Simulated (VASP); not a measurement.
Wanted: the native input for a VASP 6.6.1 run.

```yaml
Task: single point
Functional: PBE
Dispersion: D3(BJ)
Potentials_or_basis: VASP PAW PBE potentials, release 64 (S, Mo_sv)
Cutoff: 400 eV
k_mesh: 12 × 12 × 1
Occupations: gaussian, width 0.02 eV
Spin: no spin polarisation
Dipole_correction: yes
Further_INCAR_settings: ALGO = Normal; EDIFF = 1e-06; NBANDS = 35; NELMDL = -8
```

The structure of MoS2 lies in POSCAR:

```
MoS2
1.0
    3.1265472713      0.0000000000      0.0000000000
   -1.5632736357      2.7076693630      0.0000000000
    0.0000000000      0.0000000000     44.3528702949
S Mo
4 2
Direct
    0.3333333333      0.6666666667      0.3959188834
    0.3333333333      0.6666666667      0.4669635908
    0.6666666667      0.3333333333      0.5330364092
    0.6666666667      0.3333333333      0.6040811166
    0.6666666667      0.3333333333      0.4314578489
    0.3333333333      0.6666666667      0.5685421511
```

This cell differs from its parent crystal: equal strain along x and y -0.008, then relaxed in part.

One way to write it, as run:

INCAR

```
ALGO = Normal
DIPOL = 0.5 0.5 0.500
EDIFF = 1E-6
ENCUT = 400
GGA = PE
GGA_COMPAT = False
IDIPOL = 3
ISIF = 2
ISMEAR = 0
IVDW = 12
LASPH = True
LCHARG = False
LDIPOL = True
LREAL = False
LWAVE = False
NBANDS = 35
NELM = 120
NELMDL = -8
PREC = Accurate
SIGMA = 0.02
```

KPOINTS

```
k-points
0
Gamma
  12 12 1
```

Potentials or basis: VASP PAW PBE potentials, release 64 (S, Mo_sv).

Command:

```console
$ cat potpaw_PBE.64/S/POTCAR potpaw_PBE.64/Mo_sv/POTCAR > POTCAR
$ mpirun -np 1 vasp_std > vasp.out
```

It gave:

* Largest force: 0.011 eV/Å
* Band gap on the k mesh: 1.27 eV (least direct gap 1.84 eV)
* Dispersion energy per atom: -0.381 eV

Caveat: the cell differs from its parent crystal (equal strain along x and y -0.008, then relaxed in part).

Run time: 6.2 min on 1 thread of Intel(R) Xeon(R) Processor (Emerald Rapids), with other jobs on the host, peak memory 0.42 GiB.
